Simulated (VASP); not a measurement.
# Ru in VASP: single point with PBE

Aim: the single point of Ru with PBE.

Program: VASP 6.6.1. These are calculated values, not measurements. Logs are shortened: lines on timing, memory, paths and dates and some standing lists are left out, and cuts for length are marked.

## 1. The cell of the first run

The cell holds a sheet with vacuum, 8 atoms: a = 5.287 Å, b = 7.520 Å, c = 26.243 Å, α = 90.00°, β = 90.00°, γ = 110.58°.

## 2. Single point, PBE

The input, INCAR:

```
SYSTEM = Ru
PREC     = Accurate       ! precision mode
ENCUT    = 520            ! plane-wave cutoff, eV
EDIFF    = 1E-6           ! SCF threshold, eV
ISMEAR   = 0              ! smearing method
SIGMA    = 0.2            ! smearing width, eV
LREAL    = .False.        ! projectors in reciprocal space
LASPH    = .True.         ! aspherical terms in the spheres
NELM     = 60             ! most SCF steps
ALGO     = Normal         ! electronic algorithm
ISIF     = 2              ! what is computed and relaxed
LWAVE    = .False.        ! write WAVECAR
LCHARG   = .False.        ! write CHGCAR
LDIPOL   = .True.       
IDIPOL   = 3            
DIPOL    = 0.5 0.5 0.286
GGA      = PE             ! functional
NBANDS   = 66             ! bands
```

The input, KPOINTS:

```
Automatic mesh
0
Gamma
  4 4 1
  0 0 0
```

The input, POSCAR:

```
Ru
1.0
    5.2874172983      0.0001725306      0.0000000000
   -2.6435230056      7.0396325335      0.0000000000
    0.0000000000      0.0000000000     26.2434614601
Ru
8
Direct
    0.3152638776      0.1303981652      0.2624681521
    0.3154403578      0.6309591479      0.2622947060
    0.8153403805      0.1307941682      0.2623025393
    0.8152191208      0.6303395783      0.2625492819
    0.1847718754      0.3696386095      0.3090308512
    0.1846688205      0.8692268504      0.3092586786
    0.6845479060      0.3690158434      0.3092854354
    0.6847476612      0.8696276370      0.3090941254
```

Potentials or basis: VASP PAW PBE potentials, release 64 (Ru_pv).

Launch:

```
cat potpaw_PBE.64/Ru_pv/POTCAR > POTCAR
mpirun -np 1 vasp_std > vasp.out
```

OUTCAR:

```text
SYSTEM = Ru
   PREC = Accurate
   ENCUT = 520
   EDIFF = 1E-6
   ISMEAR = 0
   LREAL = .False.
   LASPH = .True.
   NELM = 60
   ISIF = 2
   GGA = PE

 ion  position               nearest neighbor table
   1  0.315  0.130  0.262-   6 2.21   5 2.47   7 2.47   3 2.64   3 2.64
   2  0.315  0.631  0.262-   5 2.21   6 2.47   8 2.47   4 2.64   4 2.64
   3  0.815  0.131  0.262-   8 2.21   7 2.47   5 2.47   1 2.64   1 2.64
   4  0.815  0.630  0.263-   7 2.21   8 2.47   6 2.47   2 2.64   2 2.64
   5  0.185  0.370  0.309-   2 2.21   1 2.47   3 2.47   7 2.64   7 2.64
   6  0.185  0.869  0.309-   1 2.21   2 2.47   4 2.47   8 2.64   8 2.64
   7  0.685  0.369  0.309-   4 2.21   3 2.47   1 2.47   5 2.64   5 2.64
   8  0.685  0.870  0.309-   3 2.21   4 2.47   2 2.47   6 2.64   6 2.64

  LATTYP: Found a simple monoclinic cell.
 ALAT       =     5.2874173011
 B/A-ratio  =     4.9633800333
 C/A-ratio  =     1.4221720339
 COS(beta)  =    -0.3515196707

  Lattice vectors:

 A1 = (   5.2874172983,   0.0001725306,   0.0000000000)
 A2 = (   0.0000000000,   0.0000000000, -26.2434614601)
 A3 = (  -2.6435230056,   7.0396325335,   0.0000000000)

Analysis of symmetry for initial positions (statically):
=====================================================================
 Subroutine PRICEL returns:
 Original cell was already a primitive cell.

 Routine SETGRP: Setting up the symmetry group for a
 simple monoclinic supercell.

 Subroutine GETGRP returns: Found  1 space group operations
 (whereof  1 operations were pure point group operations)
 out of a pool of  4 trial point group operations.

The static configuration has the point symmetry C_1 .

Analysis of symmetry for dynamics (positions and initial velocities):
=====================================================================
 Subroutine PRICEL returns:
 Original cell was already a primitive cell.

 Routine SETGRP: Setting up the symmetry group for a
 simple monoclinic supercell.

 Subroutine GETGRP returns: Found  1 space group operations
 (whereof  1 operations were pure point group operations)
 out of a pool of  4 trial point group operations.

The dynamic configuration has the point symmetry C_1 .

 Subroutine INISYM returns: Found  1 space group operations
 (whereof  1 operations are pure point group operations),
 and found     1 'primitive' translations

----------------------------------------------------------------------------------------

                                     Primitive cell

  volume of cell :     976.8323

  direct lattice vectors                    reciprocal lattice vectors
     5.287417298  0.000172531  0.000000000     0.189125936  0.071020577  0.000000000
    -2.643523006  7.039632533  0.000000000    -0.000004635  0.142051129  0.000000000
     0.000000000  0.000000000 26.243461460     0.000000000  0.000000000  0.038104729

  length of vectors
     5.287417301  7.519617017 26.243461460     0.202021143  0.142051129  0.038104729

  position of ions in fractional coordinates (direct lattice)
     0.315263878  0.130398165  0.262468152
     0.315440358  0.630959148  0.262294706
     0.815340380  0.130794168  0.262302539
     0.815219121  0.630339578  0.262549282
     0.184771875  0.369638610  0.309030851
     0.184668821  0.869226850  0.309258679
     0.684547906  0.369015843  0.309285435
     0.684747661  0.869627637  0.309094125

  ion indices of the primitive-cell ions
   primitive index   ion index
                 1           1
                 2           2
                 3           3
                 4           4
                 5           5
                 6           6
                 7           7
                 8           8

----------------------------------------------------------------------------------------

 KPOINTS: Automatic mesh

Automatic generation of k-mesh.
 Grid dimensions read from file:
 generate k-points for:    4    4    1

 Generating k-lattice:

  Cartesian coordinates                     Fractional coordinates (reciprocal lattice)
     0.047281484  0.017755144  0.000000000     0.250000000  0.000000000  0.000000000
    -0.000001159  0.035512782  0.000000000     0.000000000  0.250000000  0.000000000
     0.000000000  0.000000000  0.038104729     0.000000000  0.000000000  1.000000000

  Length of vectors
     0.050505286  0.035512782  0.038104729

  Shift w.r.t. Gamma in fractional coordinates (k-lattice)
     0.000000000  0.000000000  0.000000000

 Subroutine IBZKPT returns following result:
 ===========================================

 Found     10 irreducible k-points:

 Following reciprocal coordinates:
            Coordinates               Weight
  0.000000  0.000000  0.000000      1.000000
  0.250000  0.000000  0.000000      2.000000
  0.500000  0.000000  0.000000      1.000000
 -0.000000  0.250000  0.000000      2.000000
  0.250000  0.250000  0.000000      2.000000
  0.500000  0.250000  0.000000      2.000000
 -0.250000  0.250000  0.000000      2.000000
 -0.000000  0.500000  0.000000      1.000000
  0.250000  0.500000  0.000000      2.000000
  0.500000  0.500000  0.000000      1.000000
   k-points           NKPTS =     10   k-points in BZ     NKDIM =     10   number of bands    NBANDS=     66
   number of dos      NEDOS =    301   number of ions     NIONS =      8
   total plane-waves  NPLWV = 439040
   dimension x,y,z NGX =    40 NGY =   56 NGZ =  196
   dimension x,y,z NGXF=    80 NGYF=  112 NGZF=  392
   ions per type =               8
   NGX,Y,Z   is equivalent  to a cutoff of  12.58, 12.38, 12.42 a.u.
   NGXF,Y,Z  is equivalent  to a cutoff of  25.15, 24.76, 24.83 a.u.
 SYSTEM =  Ru
   PREC   = accura    normal or accurate (medium, high low for compatibility)
   ISTART =      0    job   : 0-new  1-cont  2-samecut
   ICHARG =      2    charge: 1-file 2-atom 10-const
   ISPIN  =      1    spin polarized calculation?
   LNONCOLLINEAR =      F non collinear calculations
   LSORBIT =      F    spin-orbit coupling
   LASPH  =      T    aspherical Exc in radial PAW
   ENCUT  =  520.0 eV  38.22 Ry    6.18 a.u.   9.83 13.98 48.80*2*pi/ulx,y,z
   NELM   =     60;   NELMIN=  2; NELMDL= -5     # of ELM steps
   EDIFF  = 0.1E-05   stopping-criterion for ELM
   LREAL  =      F    real-space projection
[... 7 lines left out ...]
   TEBEG  =    0.0;   TEEND  =   0.0 temperature during run
   PSTRESS=    0.0 pullay stress
   NELECT =     112.0000    total number of electrons
   NUPDOWN=      -1.0000    fix difference up-down
   EMIN   =  10.00;   EMAX   =-10.00  energy-range for DOS
   EFERMI =   0.00;   METHOD = LEGACY
   ISMEAR =     0;   SIGMA  =   0.20  broadening in eV -4-tet -1-fermi 0-gaus
   EFERMI_NEDOS =   21; number of points for ismear=-14 and -15
   IALGO  =     38    algorithm
   IMIX   =      4    mixing-type and parameters
     AMIX     =   0.40;   BMIX     =  1.00
     AMIX_MAG =   1.60;   BMIX_MAG =  1.00
  volume/ion in A,a.u.               =     122.10       824.00
  Fermi-wavevector in a.u.,A,eV,Ry     =   0.795318  1.502933  8.606104  0.632531
  Thomas-Fermi vector in A             =   1.901623
   LORBIT       =      0    0 simple, 1 ext, 2 COOP (PROOUT), +10 PAW based schemes
   GGA     = PE    functional components
   LHFCALC =     F    Hartree Fock is set to
   AEXX    =    0.0000 exact exchange contribution
   IVDW    =     0    specifies the selected vdW correction
   LEPSILON=     F    determine dielectric tensor
   LRPA    =     F    only Hartree local field effects (RPA)
 non-spin polarized calculation
 Gauss-broadening in eV      SIGMA  =   0.20
  energy-cutoff  :      520.00
  volume of cell :      976.83
 maximum number of plane-waves:     26350
   NGX = 19   NGY = 27   NGZ = 97

 dipolmoment           0.000000      0.000000      0.000003 electrons x Angstroem

 number of electron     112.0000002 magnetization

 dipolmoment           0.000000      0.000000     -0.000000 electrons x Angstroem

 Free energy of the ion-electron system (eV)
  ---------------------------------------------------
  ext. energy  EPLUGINS =         0.00000000
  ---------------------------------------------------
  free energy    TOTEN  =       -60.47980554 eV

  energy without entropy =      -60.24667847  energy(sigma->0) =      -60.36324201

 E-fermi :  -2.4795     XC(G=0):  -2.3911

 val. band max:       -2.4947696349   @ k =   0.2500   0.5000   0.0000
 cond. band min:      -2.4725645550   @ k =  -0.2500   0.2500   0.0000
 fundamental gap:      0.0222050798
 Fermi energy:        -2.4794728679

 k-point     1 :       0.0000    0.0000    0.0000
  band No.  band energies     occupation
      1     -46.5517      2.00000
      2     -46.4989      2.00000
      3     -46.4422      2.00000
      4     -46.4415      2.00000
      5     -45.9409      2.00000
      6     -45.9407      2.00000
[... 58 lines left out ...]
     65      -1.0233      0.00000
     66      -1.0226      0.00000

 k-point     2 :       0.2500    0.0000    0.0000
  band No.  band energies     occupation
      1     -46.5359      2.00000
      2     -46.4914      2.00000
      3     -46.4585      2.00000
      4     -46.4505      2.00000
      5     -45.8915      2.00000
      6     -45.8749      2.00000
[... 58 lines left out ...]
     65      -1.1329      0.00000
     66      -1.0000      0.00000

 k-point     3 :       0.5000    0.0000    0.0000
  band No.  band energies     occupation
      1     -46.4976      2.00000
      2     -46.4973      2.00000
      3     -46.4716      2.00000
      4     -46.4713      2.00000
      5     -45.8228      2.00000
      6     -45.8224      2.00000
[... 58 lines left out ...]
     65      -1.3184      0.00000
     66      -1.3183      0.00000

 k-point     4 :      -0.0000    0.2500    0.0000
  band No.  band energies     occupation
      1     -46.5479      2.00000
      2     -46.5118      2.00000
      3     -46.4457      2.00000
      4     -46.4450      2.00000
      5     -45.9093      2.00000
      6     -45.9091      2.00000
[... 58 lines left out ...]
     65      -0.7744      0.00000
     66      -0.7703      0.00000

 k-point     5 :       0.2500    0.2500    0.0000
  band No.  band energies     occupation
      1     -46.5276      2.00000
      2     -46.5098      2.00000
      3     -46.4662      2.00000
      4     -46.4474      2.00000
      5     -45.8426      2.00000
      6     -45.8099      2.00000
[... 58 lines left out ...]
     65      -1.1920      0.00000
     66      -0.9603      0.00000

 k-point     6 :       0.5000    0.2500    0.0000
  band No.  band energies     occupation
      1     -46.5015      2.00000
      2     -46.4863      2.00000
      3     -46.4856      2.00000
      4     -46.4645      2.00000
      5     -45.8477      2.00000
      6     -45.7550      2.00000
[... 58 lines left out ...]
     65      -1.3599      0.00000
     66      -1.3306      0.00000

 k-point     7 :      -0.2500    0.2500    0.0000
  band No.  band energies     occupation
      1     -46.5359      2.00000
      2     -46.4914      2.00000
      3     -46.4586      2.00000
      4     -46.4504      2.00000
      5     -45.8915      2.00000
      6     -45.8748      2.00000
[... 58 lines left out ...]
     65      -1.1329      0.00000
     66      -0.9999      0.00000

 k-point     8 :      -0.0000    0.5000    0.0000
  band No.  band energies     occupation
      1     -46.5344      2.00000
      2     -46.5338      2.00000
      3     -46.4491      2.00000
      4     -46.4485      2.00000
      5     -45.8459      2.00000
      6     -45.8458      2.00000
[... 58 lines left out ...]
     65      -0.7493      0.00000
     66      -0.7486      0.00000

 k-point     9 :       0.2500    0.5000    0.0000
  band No.  band energies     occupation
      1     -46.5276      2.00000
      2     -46.5098      2.00000
      3     -46.4662      2.00000
      4     -46.4474      2.00000
      5     -45.8426      2.00000
      6     -45.8099      2.00000
[... 58 lines left out ...]
     65      -1.1920      0.00000
     66      -0.9606      0.00000

 k-point    10 :       0.5000    0.5000    0.0000
  band No.  band energies     occupation
      1     -46.4980      2.00000
      2     -46.4970      2.00000
      3     -46.4722      2.00000
      4     -46.4707      2.00000
      5     -45.8236      2.00000
      6     -45.8215      2.00000
[... 58 lines left out ...]
     65      -1.3186      0.00000
     66      -1.3184      0.00000

------------------------ aborting loop because EDIFF is reached ----------------------------------------

 vacuum level on the upper side and lower side of the slab       (xc-potential included)        -0.002        -0.002

  FORCE on cell =-STRESS in cart. coord.  units (eV):
  Direction    XX          YY          ZZ          XY          YZ          ZX
  --------------------------------------------------------------------------------------
  -------------------------------------------------------------------------------------
  Total        0.0416448      0.9742443      0.4451529     -0.0046891     -0.6136326     -0.0003452
  in kB        0.0683048      1.5979325      0.7301292     -0.0076909     -1.0064657     -0.0005662
  external PRESSURE =       0.7987888 kB  Pullay stress =       0.0000000 kB

 VOLUME and BASIS-vectors are now :
 -----------------------------------------------------------------------------
  energy-cutoff  :      520.00
  volume of cell :      976.83
      direct lattice vectors                 reciprocal lattice vectors
     5.287417298  0.000172531  0.000000000     0.189125936  0.071020577  0.000000000
    -2.643523006  7.039632533  0.000000000    -0.000004635  0.142051129  0.000000000
     0.000000000  0.000000000 26.243461460     0.000000000  0.000000000  0.038104729

 POSITION                                       TOTAL-FORCE (eV/Angst)
 -----------------------------------------------------------------------------------
      1.32222      0.91801      6.88807         0.000497      0.126330     -0.108652
     -0.00009      4.44177      6.88352         0.000842      0.124480     -0.106381
      3.96529      0.92088      6.88373         0.000547      0.126152     -0.106628
      2.64409      4.43750      6.89020         0.000070      0.125048     -0.109077
     -0.00018      2.60215      8.11004        -0.000256     -0.125430      0.108782
     -1.32140      6.11907      8.11602        -0.000492     -0.125729      0.107228
      2.64399      2.59785      8.11672        -0.000763     -0.124333      0.105864
      1.32167      6.12198      8.11170        -0.000446     -0.126517      0.108865
 -----------------------------------------------------------------------------------
    total drift:                               -0.000256      0.000028     -0.000136

  FREE ENERGIE OF THE ION-ELECTRON SYSTEM (eV)
  ---------------------------------------------------
  free  energy   TOTEN  =       -60.4798055402 eV

  energy  without entropy=      -60.2466784720  energy(sigma->0) =      -60.36324201

 vacuum level on the upper side and lower side of the slab         2.013         2.013
```

Run time: 37 min. Hardware: 1 thread of AMD EPYC (Zen 3), shared host; peak memory 1 GiB.

What came out:

```
Free energy            : -60.4798 eV
Largest force          : 0.167 eV/Å
Band gap on the k mesh : zero (bands 56 and 57 overlap by 0.83 eV)
```

Forces on the atoms (eV/Å):
```
Ru   0.000  0.126 -0.109
Ru   0.001  0.124 -0.106
Ru   0.001  0.126 -0.107
Ru   0.000  0.125 -0.109
Ru   0.000 -0.125  0.109
Ru   0.000 -0.126  0.107
Ru  -0.001 -0.124  0.106
Ru   0.000 -0.127  0.109
```

The gap in the log of VASP goes by the Fermi energy; the results here count the filled bands.